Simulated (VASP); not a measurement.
Write the native input for VASP 6.6.1 that does the following.

```yaml
Task: G0W0 quasiparticle levels
Functional: PBE
Potentials_or_basis: VASP PAW PBE potentials, release 64 (Mg_GW, O_GW)
Cutoff: 500 eV
k_mesh: 6 × 6 × 6
Occupations: gaussian, width 0.01 eV
Spin: no spin polarisation
Dipole_correction: no
GW_scheme: G0W0
GW_iterations: 1
Cutoff_of_the_response_function: 150
Frequency_points: 96
Empty_bands: 76
Further_INCAR_settings: ALGO = EVGW0; EDIFF = 1e-08; NBANDS = 80
```

Crystal: MgO.

```
Mg O
1.0
     0.01872    2.09986    2.09986
     2.09986    0.01872    2.09986
     2.09986    2.09986    0.01872
Mg O
1 1
Direct
  0.00000 0.00000 0.00000
  0.50000 0.50000 0.50000
```

One way to write it, as run:

POSCAR

```
MgO
1.0
    0.0187185858      2.0998643271      2.0998643271
    2.0998643271      0.0187185858      2.0998643271
    2.0998643271      2.0998643271      0.0187185858
Mg O
1 1
Direct
    0.0000000000      0.0000000000      0.0000000000
    0.5000000000      0.5000000000      0.5000000000
```

INCAR.step1

```
SYSTEM = MgO
PREC     = Accurate       ! precision mode
ENCUT    = 500            ! plane-wave cutoff, eV
EDIFF    = 1E-8           ! SCF threshold, eV
ISMEAR   = 0              ! smearing method
SIGMA    = 0.01           ! smearing width, eV
LREAL    = .FALSE.        ! projectors in reciprocal space
LASPH    = .TRUE.         ! aspherical terms in the spheres
NELM     = 80             ! most SCF steps
ALGO     = Normal         ! electronic algorithm
LWAVE    = .TRUE.         ! write WAVECAR
LCHARG   = .FALSE.        ! write CHGCAR
GGA      = PE             ! functional
```

INCAR.step2

```
SYSTEM = MgO
PREC     = Accurate       ! precision mode
ENCUT    = 500            ! plane-wave cutoff, eV
EDIFF    = 1E-8           ! SCF threshold, eV
ISMEAR   = 0              ! smearing method
SIGMA    = 0.01           ! smearing width, eV
LREAL    = .FALSE.        ! projectors in reciprocal space
LASPH    = .TRUE.         ! aspherical terms in the spheres
NELM     = 1              ! most SCF steps
ALGO     = Exact          ! electronic algorithm
LWAVE    = .TRUE.         ! write WAVECAR
LCHARG   = .FALSE.        ! write CHGCAR
GGA      = PE             ! functional
NBANDS   = 80             ! bands
LOPTICS  = .TRUE.         ! frequency-dependent dielectric function
ISTART   = 1
```

INCAR.step3

```
SYSTEM = MgO
PREC     = Accurate       ! precision mode
ENCUT    = 500            ! plane-wave cutoff, eV
EDIFF    = 1E-8           ! SCF threshold, eV
ISMEAR   = 0              ! smearing method
SIGMA    = 0.01           ! smearing width, eV
LREAL    = .FALSE.        ! projectors in reciprocal space
LASPH    = .TRUE.         ! aspherical terms in the spheres
ALGO     = EVGW0          ! electronic algorithm
LWAVE    = .FALSE.        ! write WAVECAR
LCHARG   = .FALSE.        ! write CHGCAR
GGA      = PE             ! functional
NELMGW   = 1            
NBANDS   = 80             ! bands
ENCUTGW  = 150.0          ! cutoff of the response function
NOMEGA   = 96             ! frequency points
PRECFOCK = Fast         
ISTART   = 1            
NBANDSGW = 12           
OMEGAMAX = 20
```

KPOINTS

```
regular mesh
0
G
  6 6 6
  0 0 0
```

Potentials or basis: VASP PAW PBE potentials, release 64 (Mg_GW, O_GW).

Run with:

```bash
$ cat potpaw_PBE.64/Mg_GW/POTCAR potpaw_PBE.64/O_GW/POTCAR > POTCAR
$ cp INCAR.step1 INCAR
$ mpirun -np 1 vasp_std > vasp.out
$ cp INCAR.step2 INCAR
$ mpirun -np 1 vasp_std > vasp.out
$ cp INCAR.step3 INCAR
$ mpirun -np 1 vasp_std > vasp.out
```

Results of the run:

```json
{"Quasiparticle gap": "7.49 eV", "Least direct quasiparticle gap": "7.49 eV", "Band gap of the starting levels on the mesh": "4.91 eV", "Least direct gap of the starting levels on the mesh": "4.91 eV"}
```

Caveat: the k points lie up to 0.44 Å⁻¹ apart; bands, screening cutoff and mesh are small and nothing is extrapolated, so the quasiparticle values aren't converged.

Run time: 7.5 min on 1 thread of Intel Xeon 8259CL (shared host), peak memory 0.39 GiB.
